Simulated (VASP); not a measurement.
Here is a VASP 6.6.1 calculation.

Contents of INCAR:

```
ALGO = Normal ; EDIFF = 1E-7
EDIFFG = -0.01 ; ENCUT = 600
GGA = PE ; IBRION = 2
ISIF = 3 ; ISMEAR = -1
LASPH = True ; LCHARG = False
LREAL = False ; LWAVE = False
NELM = 60 ; NSW = 60
PREC = Accurate ; PSTRESS = 200.0
SIGMA = 0.05
```

The input KPOINTS:

```
k-points
0
Gamma
  7 7 4
```

The input POSCAR:

```
Cl
1.0
    3.1450000000     -2.2500000000      0.0000000000
    3.1450000000      2.2500000000      0.0000000000
    0.0000000000      0.0000000000      8.2100000000
Cl
4
Direct
    0.3700000000      0.6300000000      0.4000000000
    0.1300000000      0.8700000000      0.9000000000
    0.6300000000      0.3700000000      0.6000000000
    0.8700000000      0.1300000000      0.1000000000
```

Potentials or basis: VASP PAW PBE potentials, release 64 (Cl).

Command:

```console
$ cat potpaw_PBE.64/Cl/POTCAR > POTCAR
$ mpirun -np 1 vasp_std > vasp.out
```

(1) What does it give for the relaxed cell?

(2) Estimate the band gap on the k mesh.

## Answers

(1) a = 3.154 Å, b = 3.154 Å, c = 7.430 Å, α = 90.00°, β = 90.00°, γ = 66.51°.

(2) 1.87 eV (least direct gap 2.21 eV).

Caveat: the cell is relaxed towards a set pressure, so the run minimises the enthalpy, not the energy.

The PBE cell relaxation behind this (4 atoms in its input) took 9.2 min on one MPI rank of Intel Xeon 6975P-C (Granite Rapids). The host was shared with other jobs.
